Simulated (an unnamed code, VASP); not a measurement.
**One calculation of Cd2HgO3, two programs**

```
Cd Hg O
1.0
     3.01907   -1.74087    0.00000
     3.01907    1.74087    0.00000
    -2.16396    0.00000    8.99827
Cd Hg O
2 1 3
Cartesian
  1.0024 0.0000 1.3382
  2.8718 0.0000 7.6600
  -1.0820 0.0000 4.4991
  5.0268 0.0000 2.5048
  3.0191 0.0000 0.0000
  -1.1526 0.0000 6.4934
```

Change from the starting cell: the structure that the rattled cell fell into.

Alike in both runs: task relaxation of cell and atoms; functional PBE; k mesh 12 × 12 × 4; occupations gaussian, width 0.1 eV; no spin polarisation.

```csv
,VASP,unnamed code
version,VASP 6.6.1,unnamed code
potentials or method,"VASP PAW PBE potentials, release 64 (Cd, Hg, O)","scalar-relativistic, plane waves, PAW"
plane-wave cutoff (eV),600,420
valence electrons in the cell,54,78
```

VASP gave:

```
gap on the k mesh at the Fermi level, each at its own relaxed structure (eV)  : none
relaxed volume (Å³/atom)                                                      : 15.92
relaxed length of the cell vector where the two differ most in proportion (Å) : 9.299
```

**Question.** What did the unnamed code give for the same quantities?

**Answer.** gap on the k mesh at the Fermi level, each at its own relaxed structure (eV): none; relaxed volume (Å³/atom): 15.77; relaxed length of the cell vector where the two differ most in proportion (Å): 9.234.

A gap of «none» marks a metal or a gap that the smearing closes. VASP's potentials hold 54 valence electrons a cell and the unnamed code's 78, so a difference there can come from the potentials and not from the codes.

Spin-orbit coupling is off throughout.

How long it took:

|  | VASP | unnamed code |
| --- | --- | --- |
| wall time | not given | 35 s |
| run on | 1 core | 4 threads |
| processor | virtual AMD Turin | Intel Xeon Platinum 8375C (Ice Lake) |
| launch command | `mpirun -np 1 vasp_std > vasp.out` | `dft run input.yaml --threads 4 --pin off --max-ram 8192MiB --backend cpu --events-out ev --progress --plain --runs-dir out` |

Each time is that of a single run on a shared host, so it is rough. The unnamed code's time covers its whole relaxation, of 5 steps. The unnamed code was a development build. These times show the scale of the cost.
